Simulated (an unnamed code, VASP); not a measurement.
# Hf2N in VASP and in the unnamed code

```
CELL_PARAMETERS angstrom
5.36809 0.00000 0.00000
0.00000 5.36809 0.00000
0.00000 0.00000 3.14080
ATOMIC_POSITIONS crystal
Hf 0.29546 0.29546 0.00000
Hf 0.70454 0.70454 0.00000
Hf 0.79546 0.20454 0.50000
Hf 0.20454 0.79546 0.50000
N 0.00000 0.00000 0.00000
N 0.50000 0.50000 0.50000
```

Alike in both runs: task single point; functional PBEsol; k mesh 10 × 10 × 16; occupations gaussian, width 0.15 eV; no spin polarisation.

|  | VASP | unnamed code |
| --- | --- | --- |
| version | VASP 6.6.1 | unnamed code |
| potentials or method | VASP PAW PBE potentials, release 64 (Hf_pv, N) | scalar-relativistic, plane waves, PAW |
| plane-wave cutoff (eV) | 520 | 420 |
| valence electrons in the cell | 50 | 114 |

The unnamed code gave:

| Quantity | Value |
| --- | --- |
| gap on the k mesh at the Fermi level (eV) | none |
| pressure (GPa) | 0.5 |
| traceless stress, the component that is largest in VASP (GPa) | 8.38 |
| rms of the force components (eV/Å) | 0.024 |

Task: Estimate VASP's values.

Result: gap on the k mesh at the Fermi level (eV): none; pressure (GPa): -0.5; traceless stress, the component that is largest in VASP (GPa): 8.26; rms of the force components (eV/Å): 0.029.

VASP's potentials were made for PBE, not for PBEsol. Atom by atom the forces differ by 0.005 eV/Å (rms over components). A gap of «none» marks a metal or a gap that the smearing closes. With one functional, cell and mesh, what is left measures potentials, basis and numerics. VASP's potentials hold 50 valence electrons a cell and the unnamed code's 114, so a difference there can come from the potentials and not from the codes.

Spin-orbit coupling is off throughout.

Run times:

- unnamed code: 21 s of wall time on 1 thread of an AMD EPYC 9R45 (Zen 5), started by `dft run input.yaml --threads 1 --pin off --max-ram 2560MiB --backend cpu --events-out ev --progress --plain --runs-dir out`.

Each run was timed once on a host shared with other jobs, which can slow it. A run may also have computed things that aren't shown. The unnamed code was a development build. These times show the scale of the cost.
